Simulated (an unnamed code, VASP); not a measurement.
**Two plane-wave programs on SiGeO4**

INCAR

```
SYSTEM = SiGeO4
  PREC = Accurate
  ENCUT = 600
  EDIFF = 1E-7
  ISMEAR = 0
  SIGMA = 0.02
  LREAL = .FALSE.
  LASPH = .TRUE.
  NELM = 120
  ALGO = Normal
  ISIF = 3
  LWAVE = .FALSE.
  LCHARG = .FALSE.
  GGA = PE
  IBRION = 2
  NSW = 100
  EDIFFG = -0.01
  GGA_COMPAT = .FALSE.
  NELMIN = 4
```

File KPOINTS:

```
Automatic mesh
0
G
  6 6 8
  0 0 0
```

The input POSCAR:

```
SiGeO4
1.0
    3.0634468474     -3.1008893439      0.0000000000
    3.0634468474      3.1008893439      0.0000000000
    0.0000000000      0.0000000000      2.7983245459
Si Ge O
1 1 4
Direct
    0.5000000000      0.5000000000      0.5000000000
    0.0000000000      0.0000000000      0.0000000000
    0.6845903189      0.3154096811      0.0000000000
    0.2028214076      0.2028214076      0.5000000000
    0.3154096811      0.6845903189      0.0000000000
    0.7971785924      0.7971785924      0.5000000000
```

Input for the unnamed code:

```yaml
crystal:
  lattice:
    - [3.0634468474, -3.1008893439, 0.0]
    - [3.0634468474, 3.1008893439, 0.0]
    - [0.0, 0.0, 2.7983245459]
  atoms:
    - { symbol: Si, position: [0.5, 0.5, 0.5] }
    - { symbol: Ge, position: [0.0, 0.0, 0.0] }
    - { symbol: O, position: [0.6845903189, 0.3154096811, 0.0] }
    - { symbol: O, position: [0.2028214076, 0.2028214076, 0.5] }
    - { symbol: O, position: [0.3154096811, 0.6845903189, 0.0] }
    - { symbol: O, position: [0.7971785924, 0.7971785924, 0.5] }
basis:
  ecutwfc: 420
kpoints:
  mp_grid: { grid: [6, 6, 8] }
hamiltonian:
  xc: pbe
scf:
  occupations: { method: gaussian, width: 0.02 }
output:
  forces: true
  stress: true
  eigenvalues: true
relax:
  adjacent_minimum: "off"
  f_tol: 0.01
  max_steps: 80
  cell: { stress_tol: 0.05 }
```

Alike in both runs: task relaxation of cell and atoms; functional PBE; k mesh 6 × 6 × 8; occupations gaussian, width 0.02 eV; no spin polarisation.

```csv
,VASP,unnamed code
version,VASP 6.6.1,unnamed code
potentials or method,"VASP PAW PBE potentials, release 64 (Si, Ge_d, O)","scalar-relativistic, plane waves, PAW"
plane-wave cutoff (eV),600,420
valence electrons in the cell,42,42
```

|  | VASP | unnamed code | unnamed code less VASP |
| --- | --- | --- | --- |
| gap on the k mesh at the Fermi level, each at its own relaxed structure (eV) | 2.71 | 2.72 | +0.001 |
| relaxed volume (Å³/atom) | 8.85 | 8.87 | +0.012 |
| relaxed length of the cell vector where the two differ most in proportion (Å) | 4.356 | 4.360 | +0.0043 |

How long it took:

- unnamed code: 43 s of wall time on 1 thread of an Intel Xeon at 2.7 GHz, started by `dft run input.yaml --threads 1 --pin off --max-ram 2560MiB --backend cpu --events-out ev --progress --plain --runs-dir out`.

Each time is that of a single run on a host shared with other jobs, which can slow it. The unnamed code's time covers its whole relaxation, of 6 steps. The unnamed code was a development build.
